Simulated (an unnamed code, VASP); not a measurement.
**One calculation of Cd, two programs**

Contents of INCAR:

```
SYSTEM = Cd
PREC     = Accurate       ! precision mode
ENCUT    = 600            ! plane-wave cutoff, eV
EDIFF    = 1E-6           ! SCF threshold, eV
ISMEAR   = -1             ! smearing method
SIGMA    = 0.1            ! smearing width, eV
LREAL    = .FALSE.        ! projectors in reciprocal space
LASPH    = .TRUE.         ! aspherical terms in the spheres
NELM     = 60             ! most SCF steps
ALGO     = Normal         ! electronic algorithm
ISIF     = 3              ! what is computed and relaxed
LWAVE    = .FALSE.        ! write WAVECAR
LCHARG   = .FALSE.        ! write CHGCAR
GGA      = RP             ! functional
IBRION   = 2              ! ionic algorithm
NSW      = 80             ! ionic steps
EDIFFG   = -0.01          ! ionic threshold
```

Contents of KPOINTS:

```
Automatic mesh
0
G
  13 13 13
  0 0 0
```

File POSCAR:

```
Cd
1.0
   -1.7540139848      1.7540139848      1.7540139848
    1.7540139848     -1.7540139848      1.7540139848
    1.7540139848      1.7540139848     -1.7540139848
Cd
1
Direct
    0.0000000000      0.0000000000      0.0000000000
```

Input for the unnamed code:

```yaml
crystal:
  lattice:
    - [-1.7540139848, 1.7540139848, 1.7540139848]
    - [1.7540139848, -1.7540139848, 1.7540139848]
    - [1.7540139848, 1.7540139848, -1.7540139848]
  atoms:
    - { symbol: Cd, position: [0.0, 0.0, 0.0] }
hamiltonian:
  xc: rpbe
  pseudopotentials:
    kind: paw
    paw:
      Cd: "pseudopotentials/Cd.paw"
basis:
  ecutwfc: 420
  fft_grid_basis: typed
kpoints:
  mp_grid: { grid: [13, 13, 13], shift: [0, 0, 0] }
magnetization:
  spin_polarized: false
scf:
  occupations: { method: fermi_dirac, width: 0.1 }
relax:
  max_steps: 60
  f_tol: 0.01
  cell: {}
```

Alike in both runs: task relaxation of cell and atoms; functional RPBE; k mesh 13 × 13 × 13; occupations fermi-dirac, width 0.1 eV; no spin polarisation.

|  | VASP | unnamed code |
| --- | --- | --- |
| version | VASP 6.6.1 | unnamed code |
| potentials or method | VASP PAW PBE potentials, release 64 (Cd), cutoff 600 eV | plane waves (420 eV) with PAW, scalar-relativistic |
| valence electrons in the cell | 12 | 20 |

```csv
,VASP,unnamed code,unnamed code less VASP
relaxed volume (Å³/atom),25.08,24.97,-0.104
relaxed cell length with the largest relative difference (Å),3.194,3.189,-0.0044
```

VASP's potentials were made for PBE, not for RPBE. VASP's potentials hold 12 valence electrons a cell and the unnamed code's 20, so a difference there can come from the potentials and not from the codes.

Noted on VASP's run: the volume moved by over 15 %.
